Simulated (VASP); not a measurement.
# KI (Fm-3m) in VASP: notebook, part 2 of 2

VASP 6.6.1.

## (4) Single point, PBEsol

This run uses another cell than the first one, of 38.14 Å³/atom.

Input file INCAR:

```
PREC = Accurate ; ENCUT = 520
EDIFF = 1E-6 ; ISMEAR = 0
SIGMA = 0.01 ; LREAL = False
LASPH = True ; NELM = 80
ALGO = Normal ; ISIF = 2
LWAVE = False ; LCHARG = False
GGA = PS ; NBANDS = 15
```

Input file KPOINTS:

```
regular mesh
0
Gamma
  6 6 6
```

Input file POSCAR:

```
KI
1.0
    0.0000000000      3.3660570087      3.3660570087
    3.3660570087      0.0000000000      3.3660570087
    3.3660570087      3.3660570087      0.0000000000
K I
1 1
Direct
    0.0000000000      0.0000000000      0.0000000000
    0.5000000000      0.5000000000      0.5000000000
```

Potentials or basis: VASP PAW PBE potentials, release 64 (K_sv, I).

On the command line:

```sh
cat potpaw_PBE.64/K_sv/POTCAR potpaw_PBE.64/I/POTCAR > POTCAR
mpirun -np 1 vasp_std > vasp.out
```

OUTCAR:

```text
PREC = Accurate
   ENCUT = 520
   EDIFF = 1E-6
   ISMEAR = 0
   LREAL = False
   LASPH = True
   NELM = 80
   ISIF = 2
   GGA = PS

 ion  position               nearest neighbor table
   1  0.000  0.000  0.000-   2 3.37   2 3.37   2 3.37   2 3.37   2 3.37   2 3.37
   2  0.500  0.500  0.500-   1 3.37   1 3.37   1 3.37   1 3.37   1 3.37   1 3.37

  LATTYP: Found a face centered cubic cell.
 ALAT       =     6.7321140174

  Lattice vectors:

 A1 = (   0.0000000000,   3.3660570087,   3.3660570087)
 A2 = (   3.3660570087,   0.0000000000,   3.3660570087)
 A3 = (   3.3660570087,   3.3660570087,   0.0000000000)

Analysis of symmetry for initial positions (statically):
=====================================================================
 Subroutine PRICEL returns:
 Original cell was already a primitive cell.

 Routine SETGRP: Setting up the symmetry group for a
 face centered cubic supercell.

 Subroutine GETGRP returns: Found 48 space group operations
 (whereof 48 operations were pure point group operations)
 out of a pool of 48 trial point group operations.

The static configuration has the point symmetry O_h .

Analysis of symmetry for dynamics (positions and initial velocities):
[... 166 lines left out ...]
      8       0.3195      2.00000
      9       4.4750      0.00000
     10       6.6281      0.00000
     11       6.6281      0.00000
     12       6.6281      0.00000
     13       7.4782      0.00000
     14       7.4782      0.00000
[... 257 lines left out ...]
      2     -11.4827      2.00000
      3     -11.4466      2.00000
      4     -11.4192      2.00000
      5     -10.1387      2.00000
      6      -0.7930      2.00000
      7      -0.4103      2.00000
      8      -0.4063      2.00000
      9       5.7356      0.00000
     10       6.9979      0.00000
     11       7.8433      0.00000
     12       9.0389      0.00000
     13       9.1204      0.00000
     14      10.2677      0.00000
     15      10.8987      0.00000

------------------------ aborting loop because EDIFF is reached ----------------------------------------

  FORCE on cell =-STRESS in cart. coord.  units (eV):
  Direction    XX          YY          ZZ          XY          YZ          ZX
  --------------------------------------------------------------------------------------
  -------------------------------------------------------------------------------------
  Total        0.9666347      0.9666347      0.9666347      0.0000000     -0.0000000     -0.0000000
  in kB       20.3038584     20.3038584     20.3038584      0.0000000     -0.0000000     -0.0000000
  external PRESSURE =      20.3038584 kB  Pullay stress =       0.0000000 kB

 VOLUME and BASIS-vectors are now :
 -----------------------------------------------------------------------------
  energy-cutoff  :      520.00
  volume of cell :       76.28
      direct lattice vectors                 reciprocal lattice vectors
     0.000000000  3.366057009  3.366057009    -0.148541750  0.148541750  0.148541750
     3.366057009  0.000000000  3.366057009     0.148541750 -0.148541750  0.148541750
     3.366057009  3.366057009  0.000000000     0.148541750  0.148541750 -0.148541750

 POSITION                                       TOTAL-FORCE (eV/Angst)
 -----------------------------------------------------------------------------------
      0.00000      0.00000      0.00000         0.000000      0.000000      0.000000
      3.36606      3.36606      3.36606        -0.000000     -0.000000     -0.000000
 -----------------------------------------------------------------------------------
    total drift:                                0.000000      0.000000      0.000000

  FREE ENERGIE OF THE ION-ELECTRON SYSTEM (eV)
  ---------------------------------------------------
  free  energy   TOTEN  =        -5.7589644508 eV

  energy  without entropy=       -5.7589644508  energy(sigma->0) =       -5.75896445
```

stdout:

```text
POSCAR found type information on POSCAR K I
 POSCAR found :  2 types and       2 ions
 scaLAPACK will be used
 -----------------------------------------------------------------------------
|                                                                             |
|                                                                             |
|     You enforced a specific xc type in the INCAR file but a different       |
|     I HOPE YOU KNOW WHAT YOU ARE DOING!                                     |
|                                                                             |
 -----------------------------------------------------------------------------

 LDA part: xc-table for (Slater+PW92), standard interpolation
 POSCAR, INCAR and KPOINTS ok, starting setup
 FFT: planning ... GRIDC
 FFT: planning ... GRID_SOFT
 FFT: planning ... GRID
 WAVECAR not read
 entering main loop
```

It took 17 s on 1 thread of AMD EPYC 7R13 (Zen 3), shared host; peak memory 0.18 GiB.

What came out:

* Free energy: -5.7590 eV
* Pressure: 2.0 GPa
* Band gap on the k mesh: 4.16 eV

Levels at points of the mesh, in eV from the valence-band top:
```tsv
k point	band 4	band 5	band 6	band 7	band 8	band 9	band 10	band 11	band 12	band 13
(0.00, 0.00, 0.00)	-11.69	-10.79	0.00	0.00	0.00	4.16	6.31	6.31	6.31	7.16
(0.50, 0.00, 0.00)	-11.69	-10.22	-1.73	-0.49	-0.49	5.50	7.96	8.35	8.35	8.86
(0.50, 0.50, 0.00)	-11.73	-10.58	-1.26	-0.46	-0.46	4.52	5.99	8.18	9.13	9.38
```

Caveat: the PAW data sets were made with another functional, which shifts forces and pressure a little; spin-orbit coupling is left out, which moves the levels of the heavy elements. A k mesh can miss the band edges.

## (5) Single point, PBEsol

This run uses another cell than the first one, of 40.14 Å³/atom.

Input file INCAR:

```
SYSTEM = KI
PREC     = Accurate       ! precision mode
ENCUT    = 520            ! plane-wave cutoff, eV
EDIFF    = 1E-6           ! SCF threshold, eV
ISMEAR   = 0              ! smearing method
SIGMA    = 0.01           ! smearing width, eV
LREAL    = .False.        ! projectors in reciprocal space
LASPH    = .True.         ! aspherical terms in the spheres
NELM     = 80             ! most SCF steps
ALGO     = Normal         ! electronic algorithm
ISIF     = 2              ! what is computed and relaxed
LWAVE    = .False.        ! write WAVECAR
LCHARG   = .False.        ! write CHGCAR
GGA      = PS             ! functional
NBANDS   = 15             ! bands
```

Input file KPOINTS:

```
regular mesh
0
Gamma
  6 6 6
  0 0 0
```

Input file POSCAR:

```
KI
1.0
    0.0000000000      3.4240507631      3.4240507631
    3.4240507631      0.0000000000      3.4240507631
    3.4240507631      3.4240507631      0.0000000000
K I
1 1
Direct
    0.0000000000      0.0000000000      0.0000000000
    0.5000000000      0.5000000000      0.5000000000
```

On the command line:

```sh
cat potpaw_PBE.64/K_sv/POTCAR potpaw_PBE.64/I/POTCAR > POTCAR
mpirun -np 1 vasp_std > vasp.out
```

It took 16 s on 1 thread of AMD EPYC 7R13 (Zen 3), shared host; peak memory 0.18 GiB.

The run converged. Its results:

```yaml
Free_energy: -5.7974 eV
Pressure: 1.0 GPa
Band_gap_on_the_k_mesh: 4.03 eV
```

Levels at points of the mesh, in eV from the valence-band top:
```tsv
k point	band 5	band 6	band 7	band 8	band 9	band 10	band 11	band 12
(0.00, 0.00, 0.00)	-10.69	0.00	0.00	0.00	4.03	6.36	6.36	6.36
(0.50, 0.00, 0.00)	-10.24	-1.59	-0.43	-0.43	5.46	7.85	8.25	8.25
(0.50, 0.50, 0.00)	-10.50	-1.17	-0.43	-0.43	4.64	5.88	8.15	8.97
```

Caveat: the PAW data sets were made with another functional, which shifts forces and pressure a little; spin-orbit coupling is left out, which moves the levels of the heavy elements.

## (6) Relaxation of cell and atoms, PBEsol, target pressure 1 GPa, at which the enthalpy is minimised

This run uses another cell than the first one, of 42.97 Å³/atom.

Input file INCAR:

```
SYSTEM = KI
PREC = Accurate
ENCUT = 600
EDIFF = 1E-7
ISMEAR = 0
SIGMA = 0.01
LREAL = .FALSE.
LASPH = .TRUE.
NELM = 80
ALGO = Normal
ISIF = 3
LWAVE = .FALSE.
LCHARG = .FALSE.
GGA = PS
IBRION = 2
NSW = 100
EDIFFG = -0.002
PSTRESS = 10.0
```

Input file KPOINTS:

```
Automatic mesh
0
G
  6 6 6
  0 0 0
```

Input file POSCAR:

```
KI
1.0
    0.0000000000      3.5024818114      3.5024818114
    3.5024818114      0.0000000000      3.5024818114
    3.5024818114      3.5024818114      0.0000000000
K I
1 1
Direct
    0.0000000000      0.0000000000      0.0000000000
    0.5000000000      0.5000000000      0.5000000000
```

Potentials or basis: VASP PAW PBE potentials, release 64 (K_sv, I).

On the command line:

```sh
cat potpaw_PBE.64/K_sv/POTCAR potpaw_PBE.64/I/POTCAR > POTCAR
mpirun -np 1 vasp_std > vasp.out
```

Wall time 62 s (1 thread of AMD EPYC 7R13 (Zen 3), shared host); peak memory 0.21 GiB.

The run converged. Its results:

```yaml
Free_energy: -5.7992 eV
Relaxed_volume: 40.28 Å³/atom
Relaxed_cell: a = 4.848 Å, b = 4.848 Å, c = 4.848 Å, α = 60.00°, β = 60.00°, γ = 60.00°
Space_group_after_relaxing_to_0.1_Å: Fm-3m (No. 225)
Energy_change_on_relaxing_the_run_minimises_the_enthalpy: +8.4 meV/atom
Ionic_steps: 4
Pressure_after_relaxing: 1.0 GPa
Band_gap_on_the_k_mesh: 4.02 eV
```

Step by step:
| step | energy change (eV) | largest force (eV/Å) | pressure (GPa) | volume (Å³) |
| --- | --- | --- | --- | --- |
| 1 | 0.0000 | 0.0000 | 0.06 | 85.93 |
| 2 | 0.0058 | 0.0000 | 0.56 | 82.82 |
| 3 | 0.0159 | 0.0000 | 0.97 | 80.69 |
| 4 | 0.0167 | 0.0000 | 1.00 | 80.55 |

Final structure:
```cif
data_structure
_symmetry_space_group_name_H-M 'P 1'
_symmetry_Int_Tables_number 1
_cell_length_a 4.8477
_cell_length_b 4.8477
_cell_length_c 4.8477
_cell_angle_alpha 60.000
_cell_angle_beta 60.000
_cell_angle_gamma 60.000
_cell_volume 80.55
loop_
_atom_site_label
_atom_site_type_symbol
_atom_site_fract_x
_atom_site_fract_y
_atom_site_fract_z
_atom_site_occupancy
K1 K 0.00000 0.00000 0.00000 1
I1 I 0.50000 0.50000 0.50000 1
```

Levels at points of the mesh, in eV from the valence-band top:
```csv
k point,band 4,band 5,band 6,band 7,band 8,band 9,band 10,band 11,band 12
"(0.00, 0.00, 0.00)",-11.75,-10.69,0.00,0.00,0.00,4.02,6.36,6.36,6.36
"(0.50, 0.00, 0.00)",-11.75,-10.24,-1.58,-0.43,-0.43,5.46,7.84,8.24,8.24
"(0.50, 0.50, 0.00)",-11.78,-10.50,-1.17,-0.43,-0.43,4.65,5.87,8.15,8.96
```

Caveat: the cell is relaxed towards a set pressure, so the run minimises the enthalpy, not the energy; the PAW data sets were made with another functional, which shifts forces and pressure a little; spin-orbit coupling is left out, which moves the levels of the heavy elements.

## (7) The runs side by side

```tsv
task	cell	cutoff (eV)	gap on the mesh (eV)	pressure (GPa)
single point	a = 4.508 Å, angles 60.0°, 2 atoms	520	4.03	7.1
single point	a = 4.636 Å, angles 60.0°, 2 atoms	520	4.30	4.1
single point	a = 4.760 Å, angles 60.0°, 2 atoms	520	4.16	2.0
single point	a = 4.842 Å, angles 60.0°, 2 atoms	520	4.03	1.0
relaxation of cell and atoms	relaxed to 1 GPa from a = 4.953 Å, angles 60.0°, 2 atoms	600	4.02	1.0
```

Alike in all rows: level PBEsol; potentials or basis VASP PAW PBE potentials, release 64 (K_sv, I); no spin polarisation; k mesh 6 × 6 × 6; smearing gaussian 0.01 eV.

Caveats: the PAW data sets were made with another functional, which shifts forces and pressure a little; spin-orbit coupling is left out, which moves the levels of the heavy elements; the cell stands under pressure (at least some runs); the cell is relaxed towards a set pressure, so the run minimises the enthalpy, not the energy (at least some runs).

Total energies depend on the potentials used, so only differences within one code and one set of settings carry meaning.
